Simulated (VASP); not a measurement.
A run of VASP 6.6.1:

The input INCAR:

```
SYSTEM = InP
ALGO = Normal ; EDIFF = 1E-6
ENCUT = 500 ; GGA_COMPAT = .FALSE.
ISIF = 2 ; ISMEAR = -5
LASPH = .TRUE. ; LCHARG = .TRUE.
LELF = .TRUE. ; LREAL = .FALSE.
LVHAR = .TRUE. ; LWAVE = .FALSE.
NBANDS = 16 ; NELM = 120
PREC = Accurate ; SIGMA = 0.05
```

KPOINTS

```
k-points
0
G
  8 8 8
  0 0 0
```

POSCAR

```
InP
1.0
    0.0000000000      2.9011950000      2.9305000000
    2.9305000000      0.0000000000      2.9305000000
    2.9305000000      2.9011950000      0.0000000000
In P
1 1
Direct
    0.0000000000      0.0000000000      0.0000000000
    0.7500000000      0.7500000000      0.7500000000
```

Potentials or basis: VASP PAW LDA potentials, release 64 (In_d, P).

Command:

```console
$ cat potpaw_LDA.64/In_d/POTCAR potpaw_LDA.64/P/POTCAR > POTCAR
$ mpirun -np 1 vasp_std > vasp.out
```

Hardware: 1 thread of Intel(R) Xeon(R) Platinum 8488C (Sapphire Rapids) (shared host).

**Question.** Estimate the wall time of this run.

**Answer.** Run time: 28 s on 1 thread of Intel(R) Xeon(R) Platinum 8488C (Sapphire Rapids), on a shared host, peak memory 0.17 GiB. Counts: scf iterations 13, k points 59.
